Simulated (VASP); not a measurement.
# Bi2Se3 (P-1) in VASP: single point with PBEsol

Aim: the single point of Bi2Se3 with PBEsol.

All numbers are computed with VASP 6.6.1; they aren't measurements. Logs are shortened: lines on timing, memory, paths and dates and some standing lists are left out, and cuts for length are marked.

## (1) The cell of the first run

The typed cell holds 5 atoms: a = 9.740 Å, b = 9.875 Å, c = 9.912 Å, α = 24.49°, β = 24.01°, γ = 24.38°.

## (2) Single point, PBEsol (equal xy, yz and zx shear strains of -3 %)

INCAR

```
ALGO = Normal
EDIFF = 1E-6
ENCUT = 520
GGA = PS
ISIF = 2
ISMEAR = -1
LASPH = T
LCHARG = T
LELF = T
LREAL = F
LVHAR = T
LWAVE = F
NBANDS = 32
NELM = 60
PREC = Accurate
SIGMA = 0.03
```

KPOINTS

```
k-points
0
Gamma
  6 6 6
```

POSCAR

```
Bi2Se3
1.0
    1.9103796366      1.0217282372      9.4963178004
   -2.2326189570      1.0838732160      9.5584627793
   -0.1073005297     -2.5351413033      9.5812094203
Bi Se
2 3
Direct
    0.4008000000      0.4008000000      0.4008000000
    0.5992000000      0.5992000000      0.5992000000
    0.0000000000      0.0000000000      0.0000000000
    0.2117000000      0.2117000000      0.2117000000
    0.7883000000      0.7883000000      0.7883000000
```

Potentials or basis: VASP PAW PBE potentials, release 64 (Bi_d, Se).

Launch:

```bash
$ cat potpaw_PBE.64/Bi_d/POTCAR potpaw_PBE.64/Se/POTCAR > POTCAR
$ mpirun -np 1 vasp_std > vasp.out
```

OUTCAR:

```text
EDIFF = 1E-6
   ENCUT = 520
   GGA = PS
   ISIF = 2
   ISMEAR = -1
   LASPH = T
   LREAL = F
   NELM = 60
   PREC = Accurate

 ion  position               nearest neighbor table
   1  0.401  0.401  0.401-   5 2.81   5 2.86   5 2.88   3 3.03   3 3.08   3 3.11
   2  0.599  0.599  0.599-   4 2.81   4 2.86   4 2.88   3 3.03   3 3.08   3 3.11
   3  0.000  0.000  0.000-   2 3.03   1 3.03   2 3.08   1 3.08   2 3.11   1 3.11
   4  0.212  0.212  0.212-   2 2.81   2 2.86   2 2.88
   5  0.788  0.788  0.788-   1 2.81   1 2.86   1 2.88

  LATTYP: Found a triclinic cell.
 ALAT       =     7.1774984521
 B/A-ratio  =     0.5847433363
 C/A-ratio  =     1.5081496690
 COS(alpha) =     0.0029918632
 COS(beta)  =     0.2358779306
 COS(gamma) =     0.8697686736

  Lattice vectors:

 A1 = (   0.1076382610,  -7.1758840598,   0.1076382609)
 A2 = (   2.1253184273,  -3.6190145193,   0.0227466410)
 A3 = (  -4.2502991233,  -2.4729963245,   9.6433543992)

Analysis of symmetry for initial positions (statically):
=====================================================================
 Subroutine PRICEL returns:
 Original cell was already a primitive cell.

 Routine SETGRP: Setting up the symmetry group for a
 triclinic supercell.

 Subroutine GETGRP returns: Found  2 space group operations
 (whereof  2 operations were pure point group operations)
 out of a pool of  2 trial point group operations.

The static configuration has the point symmetry S_2 .

Analysis of symmetry for dynamics (positions and initial velocities):
=====================================================================
 Subroutine PRICEL returns:
 Original cell was already a primitive cell.

 Routine SETGRP: Setting up the symmetry group for a
 triclinic supercell.

 Subroutine GETGRP returns: Found  2 space group operations
 (whereof  2 operations were pure point group operations)
 out of a pool of  2 trial point group operations.

The dynamic configuration has the point symmetry S_2 .

 Subroutine INISYM returns: Found  2 space group operations
 (whereof  2 operations are pure point group operations),
 and found     1 'primitive' translations

----------------------------------------------------------------------------------------

                                     Primitive cell

  volume of cell :     141.7931

  direct lattice vectors                    reciprocal lattice vectors
     1.910379637  1.021728237  9.496317800     0.244136564  0.143628764  0.040737570
    -2.232618957  1.083873216  9.558462779    -0.238826217  0.136274001  0.033382807
    -0.107300530 -2.535141303  9.581209420    -0.003714238 -0.278306655  0.030690777

  length of vectors
     9.740304447  9.875402739  9.911509915     0.286166793  0.276989128  0.280018417

  position of ions in fractional coordinates (direct lattice)
     0.400800000  0.400800000  0.400800000
     0.599200000  0.599200000  0.599200000
     0.000000000  0.000000000  0.000000000
     0.211700000  0.211700000  0.211700000
     0.788300000  0.788300000  0.788300000

  ion indices of the primitive-cell ions
   primitive index   ion index
                 1           1
                 2           2
                 3           3
                 4           4
                 5           5

----------------------------------------------------------------------------------------

 KPOINTS: k-points

Automatic generation of k-mesh.
 Grid dimensions read from file:
 generate k-points for:    6    6    6

 Generating k-lattice:

  Cartesian coordinates                     Fractional coordinates (reciprocal lattice)
     0.040689427  0.023938127  0.006789595     0.166666667  0.000000000  0.000000000
    -0.039804370  0.022712333  0.005563801    -0.000000000  0.166666667  0.000000000
    -0.000619040 -0.046384443  0.005115130     0.000000000  0.000000000  0.166666667

  Length of vectors
     0.047694465  0.046164855  0.046669736

  Shift w.r.t. Gamma in fractional coordinates (k-lattice)
     0.000000000  0.000000000  0.000000000

 Subroutine IBZKPT returns following result:
 ===========================================

 Found    112 irreducible k-points:

 Following reciprocal coordinates:
            Coordinates               Weight
  0.000000  0.000000  0.000000      1.000000
  0.166667  0.000000  0.000000      2.000000
  0.333333  0.000000  0.000000      2.000000
  0.500000 -0.000000  0.000000      1.000000
  0.000000  0.166667  0.000000      2.000000
  0.166667  0.166667  0.000000      2.000000
[... 16 lines left out ...]
  0.333333  0.000000  0.166667      2.000000
  0.500000 -0.000000  0.166667      2.000000
 [... further k-points ...]
   k-points           NKPTS =    112   k-points in BZ     NKDIM =    112   number of bands    NBANDS=     32
   number of dos      NEDOS =    301   number of ions     NIONS =      5
   total plane-waves  NPLWV = 460800
   dimension x,y,z NGX =    72 NGY =   80 NGZ =   80
   dimension x,y,z NGXF=   144 NGYF=  160 NGZF=  160
   ions per type =               2   3
   NGX,Y,Z   is equivalent  to a cutoff of  12.29, 13.47, 13.42 a.u.
   NGXF,Y,Z  is equivalent  to a cutoff of  24.58, 26.93, 26.84 a.u.
 SYSTEM =  unknown system
   PREC   = accura    normal or accurate (medium, high low for compatibility)
   ISTART =      0    job   : 0-new  1-cont  2-samecut
   ICHARG =      2    charge: 1-file 2-atom 10-const
   ISPIN  =      1    spin polarized calculation?
   LNONCOLLINEAR =      F non collinear calculations
   LSORBIT =      F    spin-orbit coupling
   LASPH  =      T    aspherical Exc in radial PAW
   ENCUT  =  520.0 eV  38.22 Ry    6.18 a.u.  18.11 18.36 18.43*2*pi/ulx,y,z
   NELM   =     60;   NELMIN=  2; NELMDL= -5     # of ELM steps
   EDIFF  = 0.1E-05   stopping-criterion for ELM
   LREAL  =      F    real-space projection
   EDIFFG = 0.1E-04   stopping-criterion for IOM
   NSW    =      0    number of steps for IOM
   IBRION =     -1    ionic relax: 0-MD 1-quasi-New 2-CG
   NFREE  =      0    steps in history (QN), initial steepest desc. (CG)
   ISIF   =      2    stress and relaxation
   ISYM   =      2    0-nonsym 1-usesym 2-fastsym
   POTIM  = 0.5000    time-step for ionic-motion
   TEBEG  =    0.0;   TEEND  =   0.0 temperature during run
   PSTRESS=    0.0 pullay stress
   NELECT =      48.0000    total number of electrons
   NUPDOWN=      -1.0000    fix difference up-down
   EMIN   =  10.00;   EMAX   =-10.00  energy-range for DOS
   EFERMI =   0.00;   METHOD = LEGACY
   ISMEAR =    -1;   SIGMA  =   0.03  broadening in eV -4-tet -1-fermi 0-gaus
   EFERMI_NEDOS =   21; number of points for ismear=-14 and -15
   IALGO  =     38    algorithm
   IMIX   =      4    mixing-type and parameters
     AMIX     =   0.40;   BMIX     =  1.00
     AMIX_MAG =   1.60;   BMIX_MAG =  1.00
  volume/ion in A,a.u.               =      28.36       191.37
  Fermi-wavevector in a.u.,A,eV,Ry     =   1.140960  2.156101 17.711911  1.301789
  Thomas-Fermi vector in A             =   2.277661
   LORBIT       =      0    0 simple, 1 ext, 2 COOP (PROOUT), +10 PAW based schemes
   GGA     = PS    functional components
   LHFCALC =     F    Hartree Fock is set to
   AEXX    =    0.0000 exact exchange contribution
   IVDW    =     0    specifies the selected vdW correction
   LEPSILON=     F    determine dielectric tensor
   LRPA    =     F    only Hartree local field effects (RPA)
 non-spin polarized calculation
  energy-cutoff  :      520.00
  volume of cell :      141.79
 maximum number of plane-waves:      3844
   NGX = 37   NGY = 37   NGZ = 37

 number of electron      48.0000003 magnetization

 Free energy of the ion-electron system (eV)
  ---------------------------------------------------
  ext. energy  EPLUGINS =         0.00000000
  ---------------------------------------------------
  free energy    TOTEN  =       -22.01088837 eV

  energy without entropy =      -22.01068515  energy(sigma->0) =      -22.01078676

 E-fermi :   4.8922     XC(G=0):  -9.6848

 val. band max:        4.8313744422   @ k =   0.0000   0.0000   0.0000
 cond. band min:       4.9528999285   @ k =   0.0000   0.0000   0.0000
 fundamental gap:      0.1215254863
 Fermi energy:         4.8921515743

 k-point     1 :       0.0000    0.0000    0.0000
  band No.  band energies     occupation
      1     -18.2043      2.00000
      2     -18.2026      2.00000
      3     -18.2005      2.00000
      4     -18.1998      2.00000
      5     -18.1875      2.00000
      6     -18.1864      2.00000
[... 24 lines left out ...]
     31      10.5885      0.00000
     32      11.5231      0.00000

 k-point     2 :       0.1667    0.0000    0.0000
  band No.  band energies     occupation
      1     -18.2047      2.00000
      2     -18.2021      2.00000
      3     -18.1959      2.00000
      4     -18.1943      2.00000
      5     -18.1874      2.00000
      6     -18.1849      2.00000
[... 24 lines left out ...]
     31       9.9072      0.00000
     32      10.7115      0.00000

 k-point     3 :       0.3333    0.0000    0.0000
  band No.  band energies     occupation
      1     -18.2153      2.00000
      2     -18.2103      2.00000
      3     -18.1894      2.00000
      4     -18.1875      2.00000
      5     -18.1866      2.00000
      6     -18.1833      2.00000
[... 24 lines left out ...]
     31       9.0925      0.00000
     32      11.4135      0.00000

 k-point     4 :       0.5000   -0.0000    0.0000
  band No.  band energies     occupation
      1     -18.2215      2.00000
      2     -18.2155      2.00000
      3     -18.1916      2.00000
      4     -18.1892      2.00000
      5     -18.1861      2.00000
      6     -18.1816      2.00000
[... 24 lines left out ...]
     31       9.0371      0.00000
     32      10.9490      0.00000

 k-point     5 :       0.0000    0.1667    0.0000
  band No.  band energies     occupation
      1     -18.2085      2.00000
      2     -18.2063      2.00000
      3     -18.1946      2.00000
      4     -18.1937      2.00000
      5     -18.1857      2.00000
      6     -18.1843      2.00000
[... 584 lines left out ...]
     31       9.8336      0.00000
     32      10.7691      0.00000

 k-point    22 :       0.1667    0.0000    0.1667
  band No.  band energies     occupation
      1     -18.2086      2.00000
      2     -18.2063      2.00000
      3     -18.1946      2.00000
      4     -18.1937      2.00000
      5     -18.1857      2.00000
      6     -18.1843      2.00000
[... 24 lines left out ...]
     31       9.9725      0.00000
     32      10.6501      0.00000

 k-point    23 :       0.3333    0.0000    0.1667
  band No.  band energies     occupation
      1     -18.2112      2.00000
      2     -18.2086      2.00000
      3     -18.1888      2.00000
      4     -18.1880      2.00000
      5     -18.1852      2.00000
      6     -18.1835      2.00000
[... 24 lines left out ...]
     31       9.9084      0.00000
     32       9.9339      0.00000

 k-point    24 :       0.5000   -0.0000    0.1667
  band No.  band energies     occupation
      1     -18.2155      2.00000
      2     -18.2109      2.00000
      3     -18.1908      2.00000
      4     -18.1865      2.00000
      5     -18.1858      2.00000
      6     -18.1852      2.00000
[... 24 lines left out ...]
     31       9.7456      0.00000
     32      10.6976      0.00000

 [... further k-points ...]

------------------------ aborting loop because EDIFF is reached ----------------------------------------

  FORCE on cell =-STRESS in cart. coord.  units (eV):
  Direction    XX          YY          ZZ          XY          YZ          ZX
  --------------------------------------------------------------------------------------
  -------------------------------------------------------------------------------------
  Total       -1.0182994      0.6224489     -0.1566151      0.2506985      1.5824694      0.7237151
  in kB      -11.5061787      7.0333030     -1.7696573      2.8327442     17.8809643      8.1775502
  external PRESSURE =      -2.0808443 kB  Pullay stress =       0.0000000 kB

 VOLUME and BASIS-vectors are now :
 -----------------------------------------------------------------------------
  energy-cutoff  :      520.00
  volume of cell :      141.79
      direct lattice vectors                 reciprocal lattice vectors
     1.910379637  1.021728237  9.496317800     0.244136564  0.143628764  0.040737570
    -2.232618957  1.083873216  9.558462779    -0.238826217  0.136274001  0.033382807
    -0.107300530 -2.535141303  9.581209420    -0.003714238 -0.278306655  0.030690777

 POSITION                                       TOTAL-FORCE (eV/Angst)
 -----------------------------------------------------------------------------------
     -0.17216     -0.17216     11.47730        -0.049729     -0.103055     -0.183428
     -0.25738     -0.25738     17.15869         0.049729      0.103055      0.183428
      0.00000      0.00000      0.00000        -0.000000      0.000000      0.000000
     -0.09093     -0.09093      6.06224        -0.116142     -0.248180     -0.104972
     -0.33861     -0.33861     22.57375         0.116142      0.248180      0.104972
 -----------------------------------------------------------------------------------
    total drift:                                0.000000      0.000000      0.000000

  FREE ENERGIE OF THE ION-ELECTRON SYSTEM (eV)
  ---------------------------------------------------
  free  energy   TOTEN  =       -22.0108883670 eV

  energy  without entropy=      -22.0106851509  energy(sigma->0) =      -22.01078676
```

Wall time 27 min (1 thread of Intel Xeon 6975P-C (Granite Rapids), shared host); peak memory 1.1 GiB.

Results:

- Free energy: -22.0109 eV
- Pressure: -0.2 GPa
- Largest force: 0.293 eV/Å
- Band gap on the k mesh: 0.12 eV

Forces on the atoms (eV/Å):
```
Bi  -0.050 -0.103 -0.183
Bi   0.050  0.103  0.183
Se   0.000  0.000  0.000
Se  -0.116 -0.248 -0.105
Se   0.116  0.248  0.105
```

Caveat: the cell differs from its parent crystal (equal xy, yz and zx shear strains of -3 %); the PAW data sets were made with another functional, which shifts forces and pressure a little; spin-orbit coupling is left out, which moves the levels of the heavy elements.
